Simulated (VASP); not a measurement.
# Na3Re2Te2 (P4/mmm) in VASP: notebook

The runs below take Na3Re2Te2 through single point, with PBE.

Program: VASP 6.6.1. These are calculated values, not measurements. Logs are shortened: lines on timing, memory, paths and dates and some standing lists are left out, and cuts for length are marked.

### Step 1. The cell of the first run

Symmetry: P4/mmm, No. 123, tetragonal system. The conventional cell has a = 5.822 Å, b = 5.822 Å, c = 7.331 Å, α = 90.00°, β = 90.00°, γ = 90.00°. Na (site symmetry mmm) has 4 Re at 3.09 Å and 2 Te at 3.67 Å and 4 Na at 4.12 Å within 4.2 Å. Within 3.5 Å of Na (site symmetry 4/mmm) lie 2 Re at 2.62 Å and 4 Te at 2.91 Å. Within 2.8 Å of Re (site symmetry 4mm) lie 1 Re at 2.10 Å and 1 Na at 2.62 Å. Within 4.2 Å of Te (site symmetry mmm) lie 4 Na at 2.91 to 3.67 Å and 4 Re at 3.91 Å and 4 Te at 4.12 Å.

The cell was generated, and may not be a known phase.

### Step 2. Single point, PBE

File INCAR:

```
PREC     = Accurate       # precision mode
ENCUT    = 600            # plane-wave cutoff, eV
EDIFF    = 1E-6           # SCF threshold, eV
ISMEAR   = 0              # smearing method
SIGMA    = 0.2            # smearing width, eV
LREAL    = F              # projectors in reciprocal space
LASPH    = T              # aspherical terms in the spheres
NELM     = 120            # most SCF steps
ALGO     = Normal         # electronic algorithm
ISIF     = 2              # what is computed and relaxed
LWAVE    = F              # write WAVECAR
LCHARG   = F              # write CHGCAR
GGA      = PE             # functional
NBANDS   = 32             # bands
GGA_COMPAT= F
```

File KPOINTS:

```
Automatic mesh
0
Gamma
  3 3 3
```

File POSCAR:

```
Na3Re2Te2
1.0
    5.8216129591      0.0000000000      0.0000000000
    0.0000000000      5.8216129591      0.0000000000
    0.0000000000      0.0000000000      7.3313622557
Na Re Te
3 2 2
Direct
    0.0000000000      0.5000000000      0.5000000000
    0.5000000000      0.0000000000      0.5000000000
    0.0000000000      0.0000000000      0.0000000000
    0.0000000000      0.0000000000      0.3568251685
    0.0000000000      0.0000000000      0.6431748315
    0.0000000000      0.5000000000      0.0000000000
    0.5000000000      0.0000000000      0.0000000000
```

Potentials or basis: VASP PAW PBE potentials, release 64 (Na_pv, Re, Te).

Command:

```
cat potpaw_PBE.64/Na_pv/POTCAR potpaw_PBE.64/Re/POTCAR potpaw_PBE.64/Te/POTCAR > POTCAR
mpirun -np 1 vasp_std > vasp.out
```

OUTCAR:

```text
PREC = Accurate
   ENCUT = 600
   EDIFF = 1E-6
   ISMEAR = 0
   LREAL = F
   LASPH = T
   NELM = 120
   ISIF = 2
   GGA = PE

 ion  position               nearest neighbor table
   1  0.000  0.500  0.500-   4 3.09   5 3.09   4 3.09   5 3.09
   2  0.500  0.000  0.500-   4 3.09   5 3.09   4 3.09   5 3.09
   3  0.000  0.000  0.000-   4 2.62   5 2.62   6 2.91   7 2.91   6 2.91   7 2.91
   4  0.000  0.000  0.357-   5 2.10   3 2.62   1 3.09   2 3.09   1 3.09   2 3.09
   5  0.000  0.000  0.643-   4 2.10   3 2.62   1 3.09   2 3.09   1 3.09   2 3.09
   6  0.000  0.500  0.000-   3 2.91   3 2.91
   7  0.500  0.000  0.000-   3 2.91   3 2.91

  LATTYP: Found a simple tetragonal cell.
 ALAT       =     5.8216129591
 C/A-ratio  =     1.2593352233

  Lattice vectors:

 A1 = (   5.8216129591,   0.0000000000,   0.0000000000)
 A2 = (   0.0000000000,   5.8216129591,   0.0000000000)
 A3 = (   0.0000000000,   0.0000000000,   7.3313622557)

Analysis of symmetry for initial positions (statically):
=====================================================================
 Subroutine PRICEL returns:
 Original cell was already a primitive cell.

 Routine SETGRP: Setting up the symmetry group for a
 simple tetragonal supercell.

 Subroutine GETGRP returns: Found 16 space group operations
 (whereof 16 operations were pure point group operations)
 out of a pool of 16 trial point group operations.

The static configuration has the point symmetry D_4h.

Analysis of symmetry for dynamics (positions and initial velocities):
=====================================================================
 Subroutine PRICEL returns:
 Original cell was already a primitive cell.

 Routine SETGRP: Setting up the symmetry group for a
 simple tetragonal supercell.

 Subroutine GETGRP returns: Found 16 space group operations
 (whereof 16 operations were pure point group operations)
 out of a pool of 16 trial point group operations.

The dynamic configuration has the point symmetry D_4h.

 Subroutine INISYM returns: Found 16 space group operations
 (whereof 16 operations are pure point group operations),
 and found     1 'primitive' translations

----------------------------------------------------------------------------------------

                                     Primitive cell

  volume of cell :     248.4685

  direct lattice vectors                    reciprocal lattice vectors
     5.821612959  0.000000000  0.000000000     0.171773700  0.000000000  0.000000000
     0.000000000  5.821612959  0.000000000     0.000000000  0.171773700  0.000000000
     0.000000000  0.000000000  7.331362256     0.000000000  0.000000000  0.136400298

  length of vectors
     5.821612959  5.821612959  7.331362256     0.171773700  0.171773700  0.136400298

  position of ions in fractional coordinates (direct lattice)
     0.000000000  0.500000000  0.500000000
     0.500000000  0.000000000  0.500000000
     0.000000000  0.000000000  0.000000000
     0.000000000  0.000000000  0.356825169
     0.000000000  0.000000000  0.643174831
     0.000000000  0.500000000  0.000000000
     0.500000000  0.000000000  0.000000000

  ion indices of the primitive-cell ions
   primitive index   ion index
                 1           1
                 2           2
                 3           3
                 4           4
                 5           5
                 6           6
                 7           7

----------------------------------------------------------------------------------------

 KPOINTS: Automatic mesh

Automatic generation of k-mesh.
 Grid dimensions read from file:
 generate k-points for:    3    3    3

 Generating k-lattice:

  Cartesian coordinates                     Fractional coordinates (reciprocal lattice)
     0.057257900  0.000000000  0.000000000     0.333333333  0.000000000  0.000000000
     0.000000000  0.057257900  0.000000000     0.000000000  0.333333333  0.000000000
     0.000000000  0.000000000  0.045466766     0.000000000  0.000000000  0.333333333

  Length of vectors
     0.057257900  0.057257900  0.045466766

  Shift w.r.t. Gamma in fractional coordinates (k-lattice)
     0.000000000  0.000000000  0.000000000

 Subroutine IBZKPT returns following result:
 ===========================================

 Found      6 irreducible k-points:

 Following reciprocal coordinates:
            Coordinates               Weight
  0.000000  0.000000  0.000000      1.000000
  0.333333  0.000000  0.000000      4.000000
  0.333333  0.333333  0.000000      4.000000
  0.000000  0.000000  0.333333      2.000000
  0.333333  0.000000  0.333333      8.000000
  0.333333  0.333333  0.333333      8.000000
   k-points           NKPTS =      6   k-points in BZ     NKDIM =      6   number of bands    NBANDS=     32
   number of dos      NEDOS =    301   number of ions     NIONS =      7
   total plane-waves  NPLWV = 138240
   dimension x,y,z NGX =    48 NGY =   48 NGZ =   60
   dimension x,y,z NGXF=    96 NGYF=   96 NGZF=  120
   ions per type =               3   2   2
   NGX,Y,Z   is equivalent  to a cutoff of  13.71, 13.71, 13.61 a.u.
   NGXF,Y,Z  is equivalent  to a cutoff of  27.41, 27.41, 27.21 a.u.
 SYSTEM =  unknown system
   PREC   = accura    normal or accurate (medium, high low for compatibility)
   ISTART =      0    job   : 0-new  1-cont  2-samecut
   ICHARG =      2    charge: 1-file 2-atom 10-const
   ISPIN  =      1    spin polarized calculation?
   LNONCOLLINEAR =      F non collinear calculations
   LSORBIT =      F    spin-orbit coupling
   LASPH  =      T    aspherical Exc in radial PAW
   ENCUT  =  600.0 eV  44.10 Ry    6.64 a.u.  11.63 11.63 14.64*2*pi/ulx,y,z
   NELM   =    120;   NELMIN=  2; NELMDL= -5     # of ELM steps
   EDIFF  = 0.1E-05   stopping-criterion for ELM
   LREAL  =      F    real-space projection
   EDIFFG = 0.1E-04   stopping-criterion for IOM
   NSW    =      0    number of steps for IOM
   IBRION =     -1    ionic relax: 0-MD 1-quasi-New 2-CG
   NFREE  =      0    steps in history (QN), initial steepest desc. (CG)
   ISIF   =      2    stress and relaxation
   ISYM   =      2    0-nonsym 1-usesym 2-fastsym
   POTIM  = 0.5000    time-step for ionic-motion
   TEBEG  =    0.0;   TEEND  =   0.0 temperature during run
   PSTRESS=    0.0 pullay stress
   NELECT =      47.0000    total number of electrons
   NUPDOWN=      -1.0000    fix difference up-down
   EMIN   =  10.00;   EMAX   =-10.00  energy-range for DOS
   EFERMI =   0.00;   METHOD = LEGACY
   ISMEAR =     0;   SIGMA  =   0.20  broadening in eV -4-tet -1-fermi 0-gaus
   EFERMI_NEDOS =   21; number of points for ismear=-14 and -15
   IALGO  =     38    algorithm
   IMIX   =      4    mixing-type and parameters
     AMIX     =   0.40;   BMIX     =  1.00
     AMIX_MAG =   1.60;   BMIX_MAG =  1.00
  volume/ion in A,a.u.               =      35.50       239.54
  Fermi-wavevector in a.u.,A,eV,Ry     =   0.939760  1.775889 12.015972  0.883149
  Thomas-Fermi vector in A             =   2.067104
   LORBIT       =      0    0 simple, 1 ext, 2 COOP (PROOUT), +10 PAW based schemes
   GGA     = PE    functional components
   LHFCALC =     F    Hartree Fock is set to
   AEXX    =    0.0000 exact exchange contribution
   IVDW    =     0    specifies the selected vdW correction
   LEPSILON=     F    determine dielectric tensor
   LRPA    =     F    only Hartree local field effects (RPA)
 non-spin polarized calculation
 Gauss-broadening in eV      SIGMA  =   0.20
  energy-cutoff  :      600.00
  volume of cell :      248.47
 maximum number of plane-waves:      8341
 NGX is ok and might be reduce to    48

 number of electron      47.0000039 magnetization

 Free energy of the ion-electron system (eV)
  ---------------------------------------------------
  ext. energy  EPLUGINS =         0.00000000
  ---------------------------------------------------
  free energy    TOTEN  =       -27.09779599 eV

  energy without entropy =      -26.84755692  energy(sigma->0) =      -26.97267645

 E-fermi :   1.5090     XC(G=0):  -7.5510

 val. band max:        1.4646667781   @ k =   0.3333   0.3333   0.3333
 cond. band min:       1.5238982068   @ k =   0.3333   0.3333   0.0000
 fundamental gap:      0.0592314286
 Fermi energy:         1.5090415711

 k-point     1 :       0.0000    0.0000    0.0000
  band No.  band energies     occupation
      1     -22.8197      2.00000
      2     -22.7548      2.00000
      3     -22.7548      2.00000
      4     -22.7011      2.00000
      5     -22.6999      2.00000
      6     -22.6851      2.00000
[... 24 lines left out ...]
     31       4.1674      0.00000
     32       4.1674      0.00000

 k-point     2 :       0.3333    0.0000    0.0000
  band No.  band energies     occupation
      1     -22.8196      2.00000
      2     -22.7547      2.00000
      3     -22.7547      2.00000
      4     -22.7007      2.00000
      5     -22.7001      2.00000
      6     -22.6863      2.00000
[... 24 lines left out ...]
     31       4.4257      0.00000
     32       5.1382      0.00000

 k-point     3 :       0.3333    0.3333    0.0000
  band No.  band energies     occupation
      1     -22.8196      2.00000
      2     -22.7574      2.00000
      3     -22.7521      2.00000
      4     -22.7004      2.00000
      5     -22.7001      2.00000
      6     -22.6895      2.00000
[... 24 lines left out ...]
     31       3.4097      0.00000
     32       5.3925      0.00000

 k-point     4 :       0.0000    0.0000    0.3333
  band No.  band energies     occupation
      1     -22.8221      2.00000
      2     -22.7548      2.00000
      3     -22.7548      2.00000
      4     -22.7011      2.00000
      5     -22.6999      2.00000
      6     -22.6851      2.00000
[... 24 lines left out ...]
     31       3.6649      0.00000
     32       4.6273      0.00000

 k-point     5 :       0.3333    0.0000    0.3333
  band No.  band energies     occupation
      1     -22.8221      2.00000
      2     -22.7547      2.00000
      3     -22.7547      2.00000
      4     -22.7007      2.00000
      5     -22.7001      2.00000
      6     -22.6863      2.00000
[... 24 lines left out ...]
     31       3.8589      0.00000
     32       5.6285      0.00000

 k-point     6 :       0.3333    0.3333    0.3333
  band No.  band energies     occupation
      1     -22.8220      2.00000
      2     -22.7574      2.00000
      3     -22.7521      2.00000
      4     -22.7004      2.00000
      5     -22.7001      2.00000
      6     -22.6895      2.00000
[... 24 lines left out ...]
     31       3.7184      0.00000
     32       5.1690      0.00000

------------------------ aborting loop because EDIFF is reached ----------------------------------------

  FORCE on cell =-STRESS in cart. coord.  units (eV):
  Direction    XX          YY          ZZ          XY          YZ          ZX
  --------------------------------------------------------------------------------------
  -------------------------------------------------------------------------------------
  Total       -0.0359261     -0.0359261     -2.8039503      0.0000000      0.0000000     -0.0000000
  in kB       -0.2316590     -0.2316590    -18.0804633      0.0000000      0.0000000     -0.0000000
  external PRESSURE =      -6.1812604 kB  Pullay stress =       0.0000000 kB

 VOLUME and BASIS-vectors are now :
 -----------------------------------------------------------------------------
  energy-cutoff  :      600.00
  volume of cell :      248.47
      direct lattice vectors                 reciprocal lattice vectors
     5.821612959  0.000000000  0.000000000     0.171773700  0.000000000  0.000000000
     0.000000000  5.821612959  0.000000000     0.000000000  0.171773700  0.000000000
     0.000000000  0.000000000  7.331362256     0.000000000  0.000000000  0.136400298

 POSITION                                       TOTAL-FORCE (eV/Angst)
 -----------------------------------------------------------------------------------
      0.00000      2.91081      3.66568         0.000000      0.000000      0.000000
      2.91081      0.00000      3.66568         0.000000      0.000000      0.000000
      0.00000      0.00000      0.00000         0.000000      0.000000      0.000000
      0.00000      0.00000      2.61601        -0.000000      0.000000      1.376182
      0.00000      0.00000      4.71535         0.000000     -0.000000     -1.376182
      0.00000      2.91081      0.00000         0.000000      0.000000      0.000000
      2.91081      0.00000      0.00000         0.000000      0.000000      0.000000
 -----------------------------------------------------------------------------------
    total drift:                                0.000000      0.000000     -0.000000

  FREE ENERGIE OF THE ION-ELECTRON SYSTEM (eV)
  ---------------------------------------------------
  free  energy   TOTEN  =       -27.0977959856 eV

  energy  without entropy=      -26.8475569216  energy(sigma->0) =      -26.97267645
```

Wall time 1.8 min (1 thread of Intel Xeon (Emerald Rapids), shared host); peak memory 0.38 GiB.

Results:

```
Free energy            : -27.0978 eV
Pressure               : -0.6 GPa
Largest force          : 1.376 eV/Å
Band gap on the k mesh : zero (an odd number of electrons rules out a gap without spin polarisation)
```

Forces in eV/Å, atoms in the order of the input:
```
Na   0.000  0.000  0.000
Na   0.000  0.000  0.000
Na   0.000  0.000  0.000
Re   0.000  0.000  1.376
Re   0.000  0.000 -1.376
Te   0.000  0.000  0.000
Te   0.000  0.000  0.000
```

Stress tensor (GPa, compression positive):
```
-0.02  0.00  0.00
 0.00 -0.02  0.00
 0.00  0.00 -1.81
```

Caveat: atoms lie so close that the PAW spheres overlap strongly, which falsifies energies and pressures; spin-orbit coupling is left out, which moves the levels of the heavy elements; forces of over 1 eV/Å act on the atoms, so gaps and moduli don't describe the material at rest.

### Step 3. Single point, PBE

This run uses another cell than the first one, of 30.08 Å³/atom.

File INCAR:

```
SYSTEM = Na3Re2Te2
  PREC = Accurate
  ENCUT = 600
  EDIFF = 1E-6
  ISMEAR = 0
  SIGMA = 0.2
  LREAL = .False.
  LASPH = .True.
  NELM = 120
  ALGO = Normal
  ISIF = 2
  LWAVE = .False.
  LCHARG = .False.
  GGA = PE
  NBANDS = 32
  GGA_COMPAT = .False.
```

File KPOINTS:

```
regular mesh
0
Gamma
  3 3 2
  0 0 0
```

File POSCAR:

```
Na3Re2Te2
1.0
    4.8196928932      0.0000000000      0.0000000000
    0.0000000000      4.8196928932      0.0000000000
    0.0000000000      0.0000000000      9.0641917010
Na Re Te
3 2 2
Direct
    0.5000000000      0.5000000000      0.0000000000
    0.5000000000      0.5000000000      0.5000000000
    0.0000000000      0.0000000000      0.0000000000
    0.0000000000      0.5000000000      0.5000000000
    0.5000000000      0.0000000000      0.5000000000
    0.0000000000      0.0000000000      0.3275721795
    0.0000000000      0.0000000000      0.6724278205
```

Potentials or basis: VASP PAW PBE potentials, release 64 (Na_pv, Re, Te).

Command:

```
cat potpaw_PBE.64/Na_pv/POTCAR potpaw_PBE.64/Re/POTCAR potpaw_PBE.64/Te/POTCAR > POTCAR
mpirun -np 1 vasp_std > vasp.out
```

It took 71 s on 1 thread of Intel Xeon 8481C, shared host; peak memory 0.34 GiB.

Results (log left out):

| Item | Value |
| --- | --- |
| Free energy | -26.7961 eV |
| Pressure | 0.3 GPa |
| Largest force | 0.050 eV/Å |
| Band gap on the k mesh | zero (an odd number of electrons rules out a gap without spin polarisation) |

Forces in eV/Å, atoms in the order of the input:
```
Na   0.000  0.000  0.000
Na   0.000  0.000  0.000
Na   0.000  0.000  0.000
Re   0.000  0.000  0.000
Re   0.000  0.000  0.000
Te   0.000  0.000  0.050
Te   0.000  0.000 -0.050
```

Stress tensor (GPa, compression positive):
```
0.10 0.00 0.00
0.00 0.10 0.00
0.00 0.00 0.62
```

Levels at points of the mesh, in eV from the Fermi level:
```csv
k point,band 19,band 20,band 21,band 22,band 23,band 24,band 25,band 26,band 27,band 28
"(0.00, 0.00, 0.00)",-1.07,-1.05,-0.55,-0.29,-0.11,-0.11,0.17,1.53,1.90,2.33
"(0.00, 0.00, 0.50)",-2.38,-0.54,-0.32,-0.11,-0.11,0.17,0.51,1.53,2.27,2.35
```

Caveat: the k points lie up to 0.43 Å⁻¹ apart, too coarse for converged energies and pressures of a metal; spin-orbit coupling is left out, which moves the levels of the heavy elements.

The gap in the log of VASP goes by the Fermi energy; the results here count the filled bands.